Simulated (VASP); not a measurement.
## MgO: single point with r2SCAN

The system is MgO.

```
Mg O
1.0
     0.00000    2.02775    2.02775
     2.02775    0.00000    2.02775
     2.02775    2.02775    0.00000
Mg O
1 1
Direct
  0.00000 0.00000 0.00000
  0.50000 0.50000 0.50000
```

```json
{"Program": "VASP 6.6.1", "Task": "single point", "Functional": "r2SCAN", "Potentials or basis": "VASP PAW PBE potentials, release 64 (Mg, O)", "Cutoff": "660 eV", "k mesh": "8 × 8 × 8", "Occupations": "gaussian, width 0.1 eV", "Spin": "no spin polarisation"}
```

```
Pressure               : 21.1 GPa
Band gap on the k mesh : 6.84 eV
```

Levels at points of the mesh, in eV from the valence-band top:
| k point | band 2 | band 3 | band 4 | band 5 | band 6 | band 7 |
| --- | --- | --- | --- | --- | --- | --- |
| (0.00, 0.00, 0.00) | 0.00 | 0.00 | 0.00 | 6.84 | 17.50 | 17.50 |
| (0.50, 0.00, 0.00) | -5.14 | -0.81 | -0.81 | 9.59 | 15.20 | 18.66 |
| (0.50, 0.50, 0.00) | -4.59 | -1.54 | -1.54 | 10.17 | 12.41 | 15.62 |

Run time: 20 s on 1 thread of Intel Xeon 8481C (shared host), peak memory 0.15 GiB.

Caveat: the cell stands under pressure; the PAW data sets were made with another functional, which shifts forces and pressure a little.
